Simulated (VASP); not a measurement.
# AlCo (WC type) (P-6m2) in VASP: notebook

AlCo (WC type) is run at these levels: PBE; tasks: single point.

Program: VASP 6.6.1. These are calculated values, not measurements. Logs are shortened: lines on timing, memory, paths and dates and some standing lists are left out, and cuts for length are marked.

## Step 1: The cell of the first run

The structure is hexagonal, space group P-6m2 (No. 187). The conventional cell has a = 2.200 Å, b = 2.200 Å, c = 3.206 Å, α = 90.00°, β = 90.00°, γ = 120.00°. Within 2.7 Å of Co (site symmetry -6m2) lie 6 Al at 2.05 Å and 6 Co at 2.20 Å. Within 2.7 Å of Al (site symmetry -6m2) lie 6 Co at 2.05 Å and 6 Al at 2.20 Å.

## Step 2: Single point, PBE (6.72 Å³/atom)

Input file INCAR:

```
PREC = Accurate ; ENCUT = 690
EDIFF = 1E-6 ; ISMEAR = -1
SIGMA = 0.1 ; LREAL = F
LASPH = T ; NELM = 120
ALGO = Normal ; ISIF = 2
LWAVE = F ; LCHARG = F
GGA = PE ; NBANDS = 17
GGA_COMPAT = F
```

Input file KPOINTS:

```
Automatic mesh
0
Gamma
  15 15 14
```

Input file POSCAR:

```
AlCo
1.0
    2.2003647418      0.0000000000      0.0000000000
   -1.1001823709      1.9055717640      0.0000000000
    0.0000000000      0.0000000000      3.2064284937
Co Al
1 1
Direct
    0.0000000000      0.0000000000      0.0000000000
    0.3333333333      0.6666666667      0.5000000000
```

Potentials or basis: VASP PAW PBE potentials, release 64 (Co_sv, Al).

Launch:

```bash
$ cat potpaw_PBE.64/Co_sv/POTCAR potpaw_PBE.64/Al/POTCAR > POTCAR
$ mpirun -np 1 vasp_std > vasp.out
```

OUTCAR:

```text
PREC = Accurate
   ENCUT = 690
   EDIFF = 1E-6
   ISMEAR = -1
   LREAL = F
   LASPH = T
   NELM = 120
   ISIF = 2
   GGA = PE

 ion  position               nearest neighbor table
   1  0.000  0.000  0.000-   2 2.05   2 2.05   2 2.05   2 2.05   2 2.05   2 2.05
   2  0.333  0.667  0.500-   1 2.05   1 2.05   1 2.05   1 2.05   1 2.05   1 2.05

  LATTYP: Found a hexagonal cell.
 ALAT       =     2.2003647418
 C/A-ratio  =     1.4572259011

  Lattice vectors:

 A1 = (   2.2003647418,   0.0000000000,   0.0000000000)
 A2 = (  -1.1001823709,   1.9055717640,   0.0000000000)
 A3 = (   0.0000000000,   0.0000000000,   3.2064284937)

Analysis of symmetry for initial positions (statically):
=====================================================================
 Subroutine PRICEL returns:
 Original cell was already a primitive cell.

 Routine SETGRP: Setting up the symmetry group for a
 hexagonal supercell.

 Subroutine GETGRP returns: Found 12 space group operations
 (whereof 12 operations were pure point group operations)
 out of a pool of 24 trial point group operations.

The static configuration has the point symmetry D_3h.

Analysis of symmetry for dynamics (positions and initial velocities):
=====================================================================
 Subroutine PRICEL returns:
 Original cell was already a primitive cell.

 Routine SETGRP: Setting up the symmetry group for a
 hexagonal supercell.

 Subroutine GETGRP returns: Found 12 space group operations
 (whereof 12 operations were pure point group operations)
 out of a pool of 24 trial point group operations.

The dynamic configuration has the point symmetry D_3h.

 Subroutine INISYM returns: Found 12 space group operations
 (whereof 12 operations are pure point group operations),
 and found     1 'primitive' translations

----------------------------------------------------------------------------------------

                                     Primitive cell

  volume of cell :      13.4444

  direct lattice vectors                    reciprocal lattice vectors
     2.200364742  0.000000000  0.000000000     0.454470107  0.262388439  0.000000000
    -1.100182371  1.905571764  0.000000000     0.000000000  0.524776877  0.000000000
     0.000000000  0.000000000  3.206428494     0.000000000  0.000000000  0.311873476

  length of vectors
[... 80 lines left out ...]
   ENCUT  =  690.0 eV  50.71 Ry    7.12 a.u.   4.71  4.71  6.87*2*pi/ulx,y,z
   NELM   =    120;   NELMIN=  2; NELMDL= -5     # of ELM steps
   EDIFF  = 0.1E-05   stopping-criterion for ELM
   LREAL  =      F    real-space projection
   EDIFFG = 0.1E-04   stopping-criterion for IOM
   NSW    =      0    number of steps for IOM
   IBRION =     -1    ionic relax: 0-MD 1-quasi-New 2-CG
   NFREE  =      0    steps in history (QN), initial steepest desc. (CG)
   ISIF   =      2    stress and relaxation
   ISYM   =      2    0-nonsym 1-usesym 2-fastsym
   POTIM  = 0.5000    time-step for ionic-motion
   TEBEG  =    0.0;   TEEND  =   0.0 temperature during run
   PSTRESS=    0.0 pullay stress
   NELECT =      20.0000    total number of electrons
   NUPDOWN=      -1.0000    fix difference up-down
   EMIN   =  10.00;   EMAX   =-10.00  energy-range for DOS
   EFERMI =   0.00;   METHOD = LEGACY
   ISMEAR =    -1;   SIGMA  =   0.10  broadening in eV -4-tet -1-fermi 0-gaus
   EFERMI_NEDOS =   21; number of points for ismear=-14 and -15
   IALGO  =     38    algorithm
   IMIX   =      4    mixing-type and parameters
     AMIX     =   0.40;   BMIX     =  1.00
     AMIX_MAG =   1.60;   BMIX_MAG =  1.00
  volume/ion in A,a.u.               =       6.72        45.36
  Fermi-wavevector in a.u.,A,eV,Ry     =   1.868835  3.531586 47.518954  3.492545
  Thomas-Fermi vector in A             =   2.915006
   LORBIT       =      0    0 simple, 1 ext, 2 COOP (PROOUT), +10 PAW based schemes
   GGA     = PE    functional components
   LHFCALC =     F    Hartree Fock is set to
   AEXX    =    0.0000 exact exchange contribution
   IVDW    =     0    specifies the selected vdW correction
   LEPSILON=     F    determine dielectric tensor
   LRPA    =     F    only Hartree local field effects (RPA)
 non-spin polarized calculation
  energy-cutoff  :      690.00
  volume of cell :       13.44
 maximum number of plane-waves:       572
 NGX is ok and might be reduce to    20
   NGX =  9   NGY =  9   NGZ = 13

 number of electron      20.0000011 magnetization

 Free energy of the ion-electron system (eV)
  ---------------------------------------------------
  ext. energy  EPLUGINS =         0.00000000
  ---------------------------------------------------
  free energy    TOTEN  =        -4.61743589 eV

  energy without entropy =       -4.58752024  energy(sigma->0) =       -4.60247806

 E-fermi :  21.3646     XC(G=0): -15.5735

 val. band max:       21.3619694258   @ k =   0.4000   0.0000   0.0000
 cond. band min:      21.3693830282   @ k =   0.3333   0.0667   0.5000
 fundamental gap:      0.0074136024
 Fermi energy:        21.3645901660

 k-point     1 :       0.0000    0.0000    0.0000
  band No.  band energies     occupation
      1     -74.5256      2.00000
      2     -37.8900      2.00000
      3     -37.4128      2.00000
      4     -37.4128      2.00000
      5       5.9882      2.00000
      6      14.2456      2.00000
[... 457 lines left out ...]
      4     -37.7381      2.00000
      5      13.7946      2.00000
      6      15.5991      2.00000
[... 9 lines left out ...]
     16      38.7666      0.00000
     17      39.2852      0.00000

 [... further k-points ...]

------------------------ aborting loop because EDIFF is reached ----------------------------------------

  FORCE on cell =-STRESS in cart. coord.  units (eV):
  Direction    XX          YY          ZZ          XY          YZ          ZX
  --------------------------------------------------------------------------------------
  -------------------------------------------------------------------------------------
  Total       28.4906087     28.4906087     28.5663491     -0.0000000      0.0000000      0.0000000
  in kB     3395.2422361   3395.2422361   3404.2682642     -0.0000000      0.0000000      0.0000000
  external PRESSURE =    3398.2509121 kB  Pullay stress =       0.0000000 kB

 VOLUME and BASIS-vectors are now :
 -----------------------------------------------------------------------------
  energy-cutoff  :      690.00
  volume of cell :       13.44
      direct lattice vectors                 reciprocal lattice vectors
     2.200364742  0.000000000  0.000000000     0.454470107  0.262388439  0.000000000
    -1.100182371  1.905571764  0.000000000     0.000000000  0.524776877  0.000000000
     0.000000000  0.000000000  3.206428494     0.000000000  0.000000000  0.311873476

 POSITION                                       TOTAL-FORCE (eV/Angst)
 -----------------------------------------------------------------------------------
      0.00000      0.00000      0.00000         0.000000      0.000000      0.000000
     -0.00000      1.27038      1.60321        -0.000000      0.000000      0.000000
 -----------------------------------------------------------------------------------
    total drift:                                0.000000     -0.000000      0.000000

  FREE ENERGIE OF THE ION-ELECTRON SYSTEM (eV)
  ---------------------------------------------------
  free  energy   TOTEN  =        -4.6174358855 eV

  energy  without entropy=       -4.5875202394  energy(sigma->0) =       -4.60247806
```

OSZICAR:

```text
N       E                     dE             d eps       ncg     rms          rms(c)
DAV:   1     0.205572885236E+03    0.20557E+03   -0.12976E+04  8797   0.357E+03
DAV:   2     0.123784944684E+01   -0.20434E+03   -0.19497E+03 10166   0.687E+02
DAV:   3    -0.655456930777E+01   -0.77924E+01   -0.76744E+01 10256   0.148E+02
DAV:   4    -0.670663057621E+01   -0.15206E+00   -0.15181E+00 10869   0.180E+01
DAV:   5    -0.671200125856E+01   -0.53707E-02   -0.53703E-02 10673   0.248E+00    0.262E+01
DAV:   6    -0.665500477164E+01    0.56996E-01   -0.20728E+01 10058   0.135E+02    0.146E+01
DAV:   7    -0.473785201302E+01    0.19172E+01   -0.93252E+00 10037   0.818E+01    0.554E+00
DAV:   8    -0.462805532029E+01    0.10980E+00   -0.21707E-01 11717   0.101E+01    0.120E+00
DAV:   9    -0.461819356271E+01    0.98618E-02   -0.83716E-03 10468   0.125E+00    0.459E-01
DAV:  10    -0.461759087226E+01    0.60269E-03   -0.60505E-04 11151   0.561E-01    0.240E-01
DAV:  11    -0.461743628990E+01    0.15458E-03   -0.23490E-04 11729   0.305E-01    0.158E-02
DAV:  12    -0.461743588555E+01    0.40435E-06   -0.79642E-06 10200   0.829E-02
   1 F= -.46174359E+01 E0= -.46024781E+01  d E =-.299156E-01
```

Run time: 34 s. Hardware: 1 thread of AMD EPYC 9R45 (Zen 5), shared host; peak memory 0.16 GiB.

What came out:

| Property | Result |
| --- | --- |
| Free energy | -4.6174 eV |
| Pressure | 339.8 GPa |
| Band gap on the k mesh | zero (bands 10 and 11 overlap by 2.87 eV) |

Stress tensor (GPa, compression positive):
```
339.52   0.00   0.00
  0.00 339.52   0.00
  0.00   0.00 340.43
```

Caveat: the cell stands under pressure; the run has no spin polarisation.

## Step 3: Single point, PBE (10.76 Å³/atom)

This run uses another cell than the first one, of 10.76 Å³/atom.

Input file INCAR:

```
PREC = Accurate ; ENCUT = 690
EDIFF = 1E-6 ; ISMEAR = -1
SIGMA = 0.1 ; LREAL = False
LASPH = True ; NELM = 120
ALGO = Normal ; ISIF = 2
LWAVE = False ; LCHARG = False
GGA = PE ; NBANDS = 17
GGA_COMPAT = False
```

Input file KPOINTS:

```
regular mesh
0
Gamma
  15 15 14
```

Input file POSCAR:

```
AlCo
1.0
    2.5988864495      0.0000000000      0.0000000000
   -1.2994432248      2.2507016868      0.0000000000
    0.0000000000      0.0000000000      3.6775305310
Co Al
1 1
Direct
    0.0000000000      0.0000000000      0.0000000000
    0.3333333333      0.6666666667      0.5000000000
```

Potentials or basis: VASP PAW PBE potentials, release 64 (Co_sv, Al).

Launch:

```bash
$ cat potpaw_PBE.64/Co_sv/POTCAR potpaw_PBE.64/Al/POTCAR > POTCAR
$ mpirun -np 1 vasp_std > vasp.out
```

It took 46 s on 1 thread of AMD EPYC 9R45 (Zen 5), shared host; peak memory 0.21 GiB.

Results (log left out):

```yaml
Free_energy: -11.3142 eV
Pressure: 26.0 GPa
Band_gap_on_the_k_mesh: zero (bands 10 and 11 overlap by 1.82 eV)
```

Levels at points of the mesh, in eV from the Fermi level:
| k point | band 7 | band 8 | band 9 | band 10 | band 11 | band 12 | band 13 | band 14 |
| --- | --- | --- | --- | --- | --- | --- | --- | --- |
| (0.00, 0.00, 0.00) | -1.59 | -1.59 | -1.46 | -0.61 | -0.61 | 4.14 | 14.23 | 14.23 |
| (0.00, 0.00, 0.50) | -2.05 | -1.58 | -1.58 | -0.72 | -0.72 | 10.81 | 15.49 | 15.49 |

Caveat: the cell stands under pressure; the run has no spin polarisation. Spin polarisation is off, so any magnetic state and its effect on volume and gap are missing.

## Step 4: Single point, PBE

This run uses another cell than the first one, of 8.80 Å³/atom.

Input file INCAR:

```
ALGO = Normal
EDIFF = 1E-6
ENCUT = 690
GGA = PE
GGA_COMPAT = F
ISIF = 2
ISMEAR = -1
LASPH = T
LCHARG = F
LREAL = F
LWAVE = F
NBANDS = 17
NELM = 120
PREC = Accurate
SIGMA = 0.1
```

Input file KPOINTS:

```
k-points
0
Gamma
  15 15 14
```

Input file POSCAR:

```
AlCo
1.0
    2.4149002501      0.0000000000      0.0000000000
   -1.2074501250      2.0913649642      0.0000000000
    0.0000000000      0.0000000000      3.4848358648
Co Al
1 1
Direct
    0.0000000000      0.0000000000      0.0000000000
    0.3333333333      0.6666666667      0.5000000000
```

Launch:

```bash
$ cat potpaw_PBE.64/Co_sv/POTCAR potpaw_PBE.64/Al/POTCAR > POTCAR
$ mpirun -np 1 vasp_std > vasp.out
```

It took 62 s on 1 thread of Intel Xeon Platinum 8259CL at 2.50GHz (Skylake/Cascade Lake), shared host; peak memory 0.22 GiB.

It converged, with:

| Quantity | Value |
| --- | --- |
| Free energy | -9.8471 eV |
| Pressure | 105.0 GPa |
| Band gap on the k mesh | zero (bands 10 and 11 overlap by 2.17 eV) |

Stress tensor (GPa, compression positive):
```
104.97   0.00   0.00
  0.00 104.97   0.00
  0.00   0.00 105.13
```

Levels at points of the mesh, in eV from the Fermi level:
```
           k point  band 8  band 9  band 10  band 11  band 12  band 13
(0.00, 0.00, 0.00)   -2.15   -1.93    -0.81    -0.81     4.69    15.79
(0.00, 0.00, 0.50)   -2.14   -2.14    -0.94    -0.94    11.09    17.07
```

Caveat: the cell stands under pressure; the run has no spin polarisation. Spin polarisation is off, so any magnetic state and its effect on volume and gap are missing.

## Step 5: Overview

| cell | gap on the mesh (eV) | pressure (GPa) |
| --- | --- | --- |
| a = 2.200, b = 2.200, c = 3.206 Å, angles 90.0, 90.0, 120.0°, 2 atoms | none | 339.8 |
| a = 2.599, b = 2.599, c = 3.678 Å, angles 90.0, 90.0, 120.0°, 2 atoms | none | 26.0 |
| a = 2.415, b = 2.415, c = 3.485 Å, angles 90.0, 90.0, 120.0°, 2 atoms | none | 105.0 |

Alike in all rows: task single point; level PBE; potentials or basis VASP PAW PBE potentials, release 64 (Co_sv, Al); no spin polarisation; k mesh 15 × 15 × 14; cutoff (eV) 690; smearing fermi-dirac 0.1 eV.

Caveats: the cell stands under pressure; the run has no spin polarisation.

Absolute energies hang on the potentials; compare differences alone.

The gap in the log of VASP goes by the Fermi energy; the results here count the filled bands.